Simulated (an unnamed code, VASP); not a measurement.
**Si7Ge: VASP beside the unnamed code**

The input POSCAR:

```
Si7Ge
1.0
    0.0000000000     -5.4679684317      0.0000000000
    0.0000000000      0.0000000000     -5.4679684317
   10.9359368634     -1.6403905295      0.0000000000
Si Ge
14 2
Direct
    0.7286346281      0.7475692418      0.0631153791
    0.5786346281      0.7475692418      0.5631153791
    0.2189300000      0.5000000000      0.9369000000
    0.3689300000      0.5000000000      0.4369000000
    0.4439300000      0.0000000000      0.1869000000
    0.2939300000      0.0000000000      0.6869000000
   -0.0560700000      0.5000000000      0.1869000000
   -0.2060700000      0.5000000000      0.6869000000
    0.6543638555      0.2524307582      0.3106846209
    0.5043638555      0.2524307582      0.8106846209
    0.1592253719      0.7475692418      0.3106846209
    0.0092253719      0.7475692418      0.8106846209
    0.2334961445      0.2524307582      0.0631153791
    0.0834961445      0.2524307582      0.5631153791
   -0.2810700000      0.0000000000      0.9369000000
   -0.1310700000      0.0000000000      0.4369000000
```

Contents of INCAR.step1:

```
SYSTEM = Si7Ge
ALGO = Normal
EDIFF = 1E-4
ENCUT = 520
GGA = PE
ISMEAR = 0
KPAR = 4
LASPH = .True.
LCHARG = .False.
LREAL = Auto
LWAVE = .True.
NBANDS = 56
NELM = 100
PREC = Accurate
SIGMA = 0.05
```

INCAR.step2

```
SYSTEM = Si7Ge
ALGO = Normal
EDIFF = 1E-7
ENCUT = 520
ISIF = 2
ISMEAR = 0
ISTART = 1
KPAR = 4
LASPH = .True.
LCHARG = .False.
LMIXTAU = .True.
LREAL = Auto
LWAVE = .False.
METAGGA = R2SCAN
NBANDS = 56
NELM = 100
PREC = Accurate
SIGMA = 0.05
```

File KPOINTS:

```
k-points
0
Gamma
  6 6 3
  0 0 0
```

Input for the unnamed code:

```yaml
crystal:
  lattice:
    - [0.0, -5.4679684317, 0.0]
    - [0.0, 0.0, -5.4679684317]
    - [10.9359368634, -1.6403905295, 0.0]
  atoms:
    - { symbol: Si, position: [0.7286346281, 0.7475692418, 0.0631153791] }
    - { symbol: Si, position: [0.5786346281, 0.7475692418, 0.5631153791] }
    - { symbol: Si, position: [0.21893, 0.5, 0.9369] }
    - { symbol: Si, position: [0.36893, 0.5, 0.4369] }
    - { symbol: Si, position: [0.44393, 0.0, 0.1869] }
    - { symbol: Si, position: [0.29393, 0.0, 0.6869] }
    - { symbol: Si, position: [-0.05607, 0.5, 0.1869] }
    - { symbol: Si, position: [-0.20607, 0.5, 0.6869] }
    - { symbol: Si, position: [0.6543638555, 0.2524307582, 0.3106846209] }
    - { symbol: Si, position: [0.5043638555, 0.2524307582, 0.8106846209] }
    - { symbol: Si, position: [0.1592253719, 0.7475692418, 0.3106846209] }
    - { symbol: Si, position: [0.0092253719, 0.7475692418, 0.8106846209] }
    - { symbol: Si, position: [0.2334961445, 0.2524307582, 0.0631153791] }
    - { symbol: Si, position: [0.0834961445, 0.2524307582, 0.5631153791] }
    - { symbol: Ge, position: [-0.28107, 0.0, 0.9369] }
    - { symbol: Ge, position: [-0.13107, 0.0, 0.4369] }
basis:
  ecutwfc: 500
kpoints:
  mp_grid: { grid: [6, 6, 3] }
hamiltonian:
  xc: r2scan
scf:
  occupations: { method: gaussian, width: 0.05 }
output:
  forces: true
  stress: true
  eigenvalues: true
```

Alike in both runs: task single point; functional r2SCAN; k mesh 6 × 6 × 3; occupations gaussian, width 0.05 eV; no spin polarisation.

```csv
,VASP,unnamed code
version,VASP 6.6.1,unnamed code
potentials or method,"VASP PAW PBE potentials, release 64 (Si, Ge_d)","scalar-relativistic, plane waves, PAW"
plane-wave cutoff (eV),520,500
valence electrons in the cell,84,84
```

The unnamed code gave:

| Quantity | Value |
| --- | --- |
| gap on the k mesh at the Fermi level (eV) | none |
| pressure (GPa) | 4.4 |
| traceless stress, the component that is largest in VASP (GPa) | 5.52 |
| rms of the force components (eV/Å) | 1.811 |

Task: What did VASP give for the same quantities?

Result: gap on the k mesh at the Fermi level (eV): none; pressure (GPa): 4.2; traceless stress, the component that is largest in VASP (GPa): 5.51; rms of the force components (eV/Å): 1.804.

VASP's potentials were made for PBE, not for r2SCAN. Atom by atom the forces differ by 0.013 eV/Å (rms over components). A gap of «none» marks a metal or a gap that the smearing closes.

How long it took:

|  | VASP | unnamed code |
| --- | --- | --- |
| wall time | not given | 53 s |
| run on | 4 cores (one MPI rank each) | 2 threads |
| processor | virtual AMD Turin | Intel Xeon 6975P-C (Granite Rapids) |
| launch command | `mpirun -np 4 vasp_std > vasp.out` | `dft run input.yaml --threads 2 --pin off --max-ram 5120MiB --backend cpu --events-out ev --progress --plain --runs-dir out` |

Each run was timed once on a host shared with other jobs, which can slow it. A time includes anything else that the run computed. The unnamed code was a development build. These times show the scale of the cost.
